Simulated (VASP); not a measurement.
A run of VASP 6.6.1 is set up as follows.

The input INCAR:

```
SYSTEM = Ni
PREC     = Accurate       ! precision mode
ENCUT    = 520            ! plane-wave cutoff, eV
EDIFF    = 1E-6           ! SCF threshold, eV
ISMEAR   = -1             ! smearing method
SIGMA    = 0.05           ! smearing width, eV
LREAL    = .FALSE.        ! projectors in reciprocal space
LASPH    = .TRUE.         ! aspherical terms in the spheres
NELM     = 150            ! most SCF steps
ALGO     = Normal         ! electronic algorithm
ISIF     = 2              ! what is computed and relaxed
LWAVE    = .FALSE.        ! write WAVECAR
LCHARG   = .FALSE.        ! write CHGCAR
ISPIN    = 2              ! spin polarisation
MAGMOM   = 1.5            ! initial moments
LORBIT   = 11             ! projections on sites
LMAXMIX  = 4              ! l up to which the mixer works
GGA      = PE             ! functional
NBANDS   = 15             ! bands
```

The input KPOINTS:

```
Automatic mesh
0
G
  16 16 16
  0 0 0
```

Contents of POSCAR:

```
Ni
1.0
    2.3292659376      0.0000000000      0.0000000000
    0.0000000000      2.3292659376      0.0000000000
    0.0000000000      0.0000000000      2.3292659376
Ni
1
Direct
    0.0000000000      0.0000000000      0.0000000000
```

Potentials or basis: VASP PAW PBE potentials, release 64 (Ni).

The run is started by

```sh
$ cat potpaw_PBE.64/Ni/POTCAR > POTCAR
$ mpirun -np 1 vasp_std > vasp.out
```

(1) Estimate the pressure.

(2) What does it give for the net moment?

(3) Predict the site moments.

## Answers

(1) -0.2 GPa.

(2) 0.54 μB per cell.

(3) Ni +0.55 μB.

The PBE single point behind this took 60 s of wall time on one MPI rank of Intel Xeon 8259CL. The host was shared with other jobs, which can slow a run.
